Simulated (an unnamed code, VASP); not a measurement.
## KF: VASP beside the unnamed code

```xyz
2
Lattice="0.0000 2.5884 2.5884 2.5884 0.0000 2.5884 2.5884 2.5884 0.0000" Properties=species:S:1:pos:R:3 pbc="T T T"
K     0.0000    0.0000    0.0000
F     1.2942    1.2942    1.2942
```

Alike in both runs: task relaxation of cell and atoms; functional PBE; k mesh 11 × 11 × 11; occupations fermi-dirac, width 0.05 eV; no spin polarisation.

|  | VASP | unnamed code |
| --- | --- | --- |
| version | VASP 6.6.1 | unnamed code |
| potentials or method | VASP PAW PBE potentials, release 64 (K_sv, F) | PAW with the unnamed code's default frozen-core files, scalar-relativistic |
| plane-wave cutoff (eV) | 600 | 420 |
| valence electrons in the cell | 16 | 16 |

```csv
,VASP,unnamed code,unnamed code less VASP
relaxed volume (Å³/atom),25.71,26.33,+0.615
relaxed cell length with the largest relative difference (Å),4.174,4.207,+0.0330
```

Noted on VASP's run: the volume moved by over 15 %.
